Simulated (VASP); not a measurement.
# In (Fd-3m) in VASP: a series of runs

In is run at these levels: LDA; tasks: relaxation of cell and atoms.

Program: VASP 6.6.1. These are calculated values, not measurements. Logs are shortened: lines on timing, memory, paths and dates and some standing lists are left out, and cuts for length are marked.

## 1. The cell of the first run

It takes space group Fd-3m (No. 227, cubic). The conventional cell has a = 6.044 Å, b = 6.044 Å, c = 6.044 Å, α = 90.00°, β = 90.00°, γ = 90.00°. Within 3.5 Å of In (site symmetry -43m) lie 4 In at 2.62 Å.

This isn't the form of In at room conditions, which is tetragonal.

## 2. Relaxation of cell and atoms, LDA, target pressure 5 GPa, at which the enthalpy is minimised

INCAR reads:

```
  PREC = Accurate
  ENCUT = 600
  EDIFF = 1E-6
  ISMEAR = -1
  SIGMA = 0.05
  LREAL = False
  LASPH = True
  NELM = 80
  ALGO = Normal
  ISIF = 3
  LWAVE = False
  LCHARG = False
  GGA = CA
  IBRION = 2
  NSW = 60
  EDIFFG = -0.005
  PSTRESS = 50.0
```

KPOINTS reads:

```
regular mesh
0
Gamma
  11 11 11
```

POSCAR reads:

```
In
1.0
    0.0000000000      3.0220662835      3.0220662835
    3.0220662835      0.0000000000      3.0220662835
    3.0220662835      3.0220662835      0.0000000000
In
2
Direct
   -0.1250000000     -0.1250000000     -0.1250000000
    0.1250000000      0.1250000000      0.1250000000
```

Potentials or basis: VASP PAW LDA potentials, release 64 (In_d).

On the command line:

```bash
cat potpaw_LDA.64/In_d/POTCAR > POTCAR
mpirun -np 1 vasp_std > vasp.out
```

OUTCAR:

```text
PREC = Accurate
   ENCUT = 600
   EDIFF = 1E-6
   ISMEAR = -1
   LREAL = False
   LASPH = True
   NELM = 80
   ISIF = 3
   GGA = CA
   IBRION = 2
   NSW = 60
   EDIFFG = -0.005
   PSTRESS = 50.0

 ion  position               nearest neighbor table
   1  0.875  0.875  0.875-   2 2.62   2 2.62   2 2.62   2 2.62
   2  0.125  0.125  0.125-   1 2.62   1 2.62   1 2.62   1 2.62

  LATTYP: Found a face centered cubic cell.
 ALAT       =     6.0441325670

  Lattice vectors:

 A1 = (   0.0000000000,   3.0220662835,   3.0220662835)
 A2 = (   3.0220662835,   0.0000000000,   3.0220662835)
 A3 = (   3.0220662835,   3.0220662835,   0.0000000000)

Analysis of symmetry for initial positions (statically):
=====================================================================
 Subroutine PRICEL returns:
 Original cell was already a primitive cell.

 Routine SETGRP: Setting up the symmetry group for a
 face centered cubic supercell.

 Subroutine GETGRP returns: Found 48 space group operations
 (whereof 12 operations were pure point group operations)
 out of a pool of 48 trial point group operations.

The static configuration has the point symmetry D_3d.
 The point group associated with its full space group is O_h .

Analysis of symmetry for dynamics (positions and initial velocities):
=====================================================================
 Subroutine PRICEL returns:
 Original cell was already a primitive cell.

 Routine SETGRP: Setting up the symmetry group for a
 face centered cubic supercell.

 Subroutine GETGRP returns: Found 48 space group operations
 (whereof 12 operations were pure point group operations)
 out of a pool of 48 trial point group operations.

The dynamic configuration has the point symmetry D_3d.
 The point group associated with its full space group is O_h .

 Subroutine INISYM returns: Found 48 space group operations
 (whereof 12 operations are pure point group operations),
 and found     1 'primitive' translations

----------------------------------------------------------------------------------------

                                     Primitive cell

  volume of cell :      55.2004

  direct lattice vectors                    reciprocal lattice vectors
     0.000000000  3.022066284  3.022066284    -0.165449713  0.165449713  0.165449713
     3.022066284  0.000000000  3.022066284     0.165449713 -0.165449713  0.165449713
     3.022066284  3.022066284  0.000000000     0.165449713  0.165449713 -0.165449713

  length of vectors
     4.273847125  4.273847125  4.273847125     0.286567309  0.286567309  0.286567309

  position of ions in fractional coordinates (direct lattice)
     0.875000000  0.875000000  0.875000000
     0.125000000  0.125000000  0.125000000

  ion indices of the primitive-cell ions
   primitive index   ion index
                 1           1
                 2           2

----------------------------------------------------------------------------------------

 KPOINTS: regular mesh

Automatic generation of k-mesh.
 Grid dimensions read from file:
 generate k-points for:   11   11   11

 Generating k-lattice:

  Cartesian coordinates                     Fractional coordinates (reciprocal lattice)
    -0.015040883  0.015040883  0.015040883     0.090909091  0.000000000  0.000000000
     0.015040883 -0.015040883  0.015040883     0.000000000  0.090909091  0.000000000
     0.015040883  0.015040883 -0.015040883     0.000000000  0.000000000  0.090909091

  Length of vectors
     0.026051574  0.026051574  0.026051574

  Shift w.r.t. Gamma in fractional coordinates (k-lattice)
     0.000000000  0.000000000  0.000000000

 Subroutine IBZKPT returns following result:
 ===========================================

 Found     56 irreducible k-points:

 Following reciprocal coordinates:
            Coordinates               Weight
  0.000000  0.000000  0.000000      1.000000
  0.090909  0.000000  0.000000      8.000000
  0.181818  0.000000  0.000000      8.000000
  0.272727  0.000000  0.000000      8.000000
  0.363636  0.000000  0.000000      8.000000
  0.454545  0.000000  0.000000      8.000000
[... 16 lines left out ...]
 -0.272727  0.181818  0.000000     24.000000
 -0.181818  0.181818  0.000000     12.000000
 [... further k-points ...]
   k-points           NKPTS =     56   k-points in BZ     NKDIM =     56   number of bands    NBANDS=     17
   number of dos      NEDOS =    301   number of ions     NIONS =      2
   total plane-waves  NPLWV =  46656
   dimension x,y,z NGX =    36 NGY =   36 NGZ =   36
   dimension x,y,z NGXF=    72 NGYF=   72 NGZF=   72
   ions per type =               2
   NGX,Y,Z   is equivalent  to a cutoff of  14.00, 14.00, 14.00 a.u.
   NGXF,Y,Z  is equivalent  to a cutoff of  28.01, 28.01, 28.01 a.u.
 SYSTEM =  unknown system
   PREC   = accura    normal or accurate (medium, high low for compatibility)
   ISTART =      0    job   : 0-new  1-cont  2-samecut
   ICHARG =      2    charge: 1-file 2-atom 10-const
   ISPIN  =      1    spin polarized calculation?
   LNONCOLLINEAR =      F non collinear calculations
   LSORBIT =      F    spin-orbit coupling
   LASPH  =      T    aspherical Exc in radial PAW
   ENCUT  =  600.0 eV  44.10 Ry    6.64 a.u.   8.54  8.54  8.54*2*pi/ulx,y,z
   NELM   =     80;   NELMIN=  2; NELMDL= -5     # of ELM steps
   EDIFF  = 0.1E-05   stopping-criterion for ELM
   LREAL  =      F    real-space projection
   EDIFFG = -.5E-02   stopping-criterion for IOM
   NSW    =     60    number of steps for IOM
   IBRION =      2    ionic relax: 0-MD 1-quasi-New 2-CG
   NFREE  =      1    steps in history (QN), initial steepest desc. (CG)
   ISIF   =      3    stress and relaxation
   ISYM   =      2    0-nonsym 1-usesym 2-fastsym
   POTIM  = 0.5000    time-step for ionic-motion
   TEBEG  =    0.0;   TEEND  =   0.0 temperature during run
   PSTRESS=   50.0 pullay stress
   NELECT =      26.0000    total number of electrons
   NUPDOWN=      -1.0000    fix difference up-down
   EMIN   =  10.00;   EMAX   =-10.00  energy-range for DOS
   EFERMI =   0.00;   METHOD = LEGACY
   ISMEAR =    -1;   SIGMA  =   0.05  broadening in eV -4-tet -1-fermi 0-gaus
   EFERMI_NEDOS =   21; number of points for ismear=-14 and -15
   IALGO  =     38    algorithm
   IMIX   =      4    mixing-type and parameters
     AMIX     =   0.40;   BMIX     =  1.00
     AMIX_MAG =   1.60;   BMIX_MAG =  1.00
  volume/ion in A,a.u.               =      27.60       186.26
  Fermi-wavevector in a.u.,A,eV,Ry     =   1.273753  2.407045 22.074735  1.622447
  Thomas-Fermi vector in A             =   2.406559
   LORBIT       =      0    0 simple, 1 ext, 2 COOP (PROOUT), +10 PAW based schemes
   GGA     = CA    functional components
   LHFCALC =     F    Hartree Fock is set to
   AEXX    =    0.0000 exact exchange contribution
   IVDW    =     0    specifies the selected vdW correction
   LEPSILON=     F    determine dielectric tensor
   LRPA    =     F    only Hartree local field effects (RPA)
 conjugate gradient relaxation of ions
 non-spin polarized calculation
  energy-cutoff  :      600.00
  volume of cell :       55.20
 maximum number of plane-waves:      1865
 NGX is ok and might be reduce to    36

--------------------------------------- Ionic step        1  -------------------------------------------

 number of electron      26.0000007 magnetization

 Free energy of the ion-electron system (eV)
  ---------------------------------------------------
  ext. energy  EPLUGINS =         0.00000000
  ---------------------------------------------------
  free energy    TOTEN  =        -5.33589898 eV

  energy without entropy =       -5.32501362  energy(sigma->0) =       -5.33045630

------------------------ aborting loop because EDIFF is reached ----------------------------------------

  FORCE on cell =-STRESS in cart. coord.  units (eV):
  Direction    XX          YY          ZZ          XY          YZ          ZX
  --------------------------------------------------------------------------------------
  -------------------------------------------------------------------------------------
  Total        3.8237932      3.8237932      3.8237932      0.0000000     -0.0000000     -0.0000000
  in kB      110.9846768    110.9846768    110.9846768      0.0000000     -0.0000000     -0.0000000
  external PRESSURE =      60.9846768 kB  Pullay stress =      50.0000000 kB
[... 175 lines left out ...]
  enthalpy is  TOTEN    =        -3.7020356152 eV   P V=        1.8710697869

--------------------------------------- Ionic step        6  -------------------------------------------

 number of electron      25.9999996 magnetization

 Free energy of the ion-electron system (eV)
  ---------------------------------------------------
  ext. energy  EPLUGINS =         0.00000000
  ---------------------------------------------------
  free energy    TOTEN  =        -5.58135716 eV

  energy without entropy =       -5.57028508  energy(sigma->0) =       -5.57582112

 E-fermi :   5.2567     XC(G=0):  -9.5948

 val. band max:        5.2530984585   @ k =   0.3636   0.1818   0.0909
 cond. band min:       5.3184384102   @ k =  -0.4545   0.2727   0.0909
 fundamental gap:      0.0653399517
 Fermi energy:         5.2567048976

 k-point     1 :       0.0000    0.0000    0.0000
  band No.  band energies     occupation
      1      -9.5911      2.00000
      2      -9.5911      2.00000
      3      -9.5911      2.00000
      4      -9.4971      2.00000
      5      -9.4971      2.00000
      6      -8.8279      2.00000
[... 9 lines left out ...]
     16       9.8221      0.00000
     17       9.8221      0.00000
[... 443 lines left out ...]
      1      -9.6825      2.00000
      2      -9.6636      2.00000
      3      -9.5377      2.00000
      4      -9.4029      2.00000
      5      -9.3262      2.00000
      6      -8.9653      2.00000
[... 9 lines left out ...]
     16      10.9265      0.00000
     17      11.3156      0.00000

 [... further k-points ...]

------------------------ aborting loop because EDIFF is reached ----------------------------------------

  FORCE on cell =-STRESS in cart. coord.  units (eV):
  Direction    XX          YY          ZZ          XY          YZ          ZX
  --------------------------------------------------------------------------------------
  -------------------------------------------------------------------------------------
  Total        1.8731351      1.8731351      1.8731351      0.0000000     -0.0000000     -0.0000000
  in kB       49.8414897     49.8414897     49.8414897      0.0000000     -0.0000000     -0.0000000
  external PRESSURE =      -0.1585103 kB  Pullay stress =      50.0000000 kB
[... 17 lines left out ...]
  FREE ENERGIE OF THE ION-ELECTRON SYSTEM (eV)
  ---------------------------------------------------
  free  energy   TOTEN  =        -5.5813571624 eV

  energy  without entropy=       -5.5702850752  energy(sigma->0) =       -5.57582112

  enthalpy is  TOTEN    =        -3.7022649249 eV   P V=        1.8790922375

 reached required accuracy - stopping structural energy minimisation
```

Run time: 6.3 min. Hardware: 1 thread of Oxide Virtual Turin-like, shared host; peak memory 0.18 GiB.

What came out:

| Property | Result |
| --- | --- |
| Free energy | -5.5814 eV |
| Relaxed volume | 30.11 Å³/atom |
| Relaxed cell | a = 4.399 Å, b = 4.399 Å, c = 4.399 Å, α = 60.00°, β = 60.00°, γ = 60.00° |
| Space group after relaxing (to 0.1 Å) | Fd-3m (No. 227) |
| Energy change on relaxing (the run minimises the enthalpy) | -122.7 meV/atom |
| Ionic steps | 6 |
| Pressure after relaxing | 5.0 GPa |
| Band gap on the k mesh | zero (bands 13 and 14 overlap by 4.06 eV) |

Step by step:
| step | energy change (eV) | largest force (eV/Å) | pressure (GPa) | volume (Å³) |
| --- | --- | --- | --- | --- |
| 1 | 0.0000 | 0.0000 | 11.10 | 55.20 |
| 2 | -0.3261 | 0.0000 | 1.96 | 64.03 |
| 3 | -0.2470 | 0.0000 | 5.09 | 60.26 |
| 4 | -0.2502 | 0.0000 | 4.73 | 60.37 |
| 5 | -0.2372 | 0.0000 | 5.37 | 59.96 |
| 6 | -0.2455 | 0.0000 | 4.98 | 60.21 |

Final structure:
```
CELL_PARAMETERS angstrom
0.00000 3.11090 3.11090
3.11090 0.00000 3.11090
3.11090 3.11090 0.00000
ATOMIC_POSITIONS crystal
In 0.87500 0.87500 0.87500
In 0.12500 0.12500 0.12500
```

Levels at points of the mesh, in eV from the Fermi level:
| k point | band 10 | band 11 | band 12 | band 13 | band 14 | band 15 | band 16 | band 17 |
| --- | --- | --- | --- | --- | --- | --- | --- | --- |
| (0.00, 0.00, 0.00) | -13.97 | -8.99 | 2.95 | 2.95 | 2.95 | 3.92 | 4.57 | 4.57 |

Caveat: the cell is relaxed towards a set pressure, so the run minimises the enthalpy, not the energy; spin-orbit coupling is left out, which moves the levels of the heavy elements.

## 3. Relaxation of cell and atoms, LDA, target pressure 5 GPa, at which the enthalpy is minimised

This run uses another cell than the first one, of 30.05 Å³/atom.

INCAR reads:

```
PREC = Accurate
ENCUT = 600
EDIFF = 1E-6
ISMEAR = -1
SIGMA = 0.05
LREAL = F
LASPH = T
NELM = 100
ALGO = Normal
ISIF = 3
LWAVE = F
LCHARG = F
GGA = CA
IBRION = 2
NSW = 32
EDIFFG = -0.005
PSTRESS = 50.0
```

KPOINTS reads:

```
Automatic mesh
0
Gamma
  11 11 11
```

POSCAR reads:

```
In
1.0
    0.0000000000      3.1090128728      3.1090128728
    3.1090128728      0.0000000000      3.1090128728
    3.1090128728      3.1090128728      0.0000000000
In
2
Direct
   -0.1250000000     -0.1250000000     -0.1250000000
    0.1250000000      0.1250000000      0.1250000000
```

Potentials or basis: VASP PAW LDA potentials, release 64 (In_d).

On the command line:

```bash
cat potpaw_LDA.64/In_d/POTCAR > POTCAR
mpirun -np 1 vasp_std > vasp.out
```

It took 3.1 min on 1 thread of Oxide Virtual Turin-like, shared host; peak memory 0.18 GiB.

Results (log left out):

| Quantity | Value |
| --- | --- |
| Free energy | -5.5841 eV |
| Relaxed volume | 30.13 Å³/atom |
| Relaxed cell | a = 4.401 Å, b = 4.401 Å, c = 4.401 Å, α = 60.00°, β = 60.00°, γ = 60.00° |
| Space group after relaxing (to 0.1 Å) | Fd-3m (No. 227) |
| Energy change on relaxing (the run minimises the enthalpy) | -2.6 meV/atom |
| Ionic steps | 4 |
| Pressure after relaxing | 5.0 GPa |
| Band gap on the k mesh | zero (bands 13 and 14 overlap by 4.06 eV) |

Step by step:
```
step  energy change (eV)  largest force (eV/Å)  pressure (GPa)  volume (Å³)
   1              0.0000                0.0000            5.12        60.10
   2             -0.0064                0.0000            4.89        60.31
   3             -0.0048                0.0000            5.05        60.25
   4             -0.0052                0.0000            4.97        60.27
```

Final structure:
```cif
data_structure
_symmetry_space_group_name_H-M 'P 1'
_symmetry_Int_Tables_number 1
_cell_length_a 4.4008
_cell_length_b 4.4008
_cell_length_c 4.4008
_cell_angle_alpha 60.000
_cell_angle_beta 60.000
_cell_angle_gamma 60.000
_cell_volume 60.27
loop_
_atom_site_label
_atom_site_type_symbol
_atom_site_fract_x
_atom_site_fract_y
_atom_site_fract_z
_atom_site_occupancy
In1 In 0.87500 0.87500 0.87500 1
In2 In 0.12500 0.12500 0.12500 1
```

Levels at points of the mesh, in eV from the Fermi level:
```
           k point  band 11  band 12  band 13  band 14  band 15  band 16
(0.00, 0.00, 0.00)    -8.98     2.95     2.95     2.95     3.91     4.56
```

Caveat: the cell is relaxed towards a set pressure, so the run minimises the enthalpy, not the energy; spin-orbit coupling is left out, which moves the levels of the heavy elements.

The gap in the log of VASP goes by the Fermi energy; the results here count the filled bands.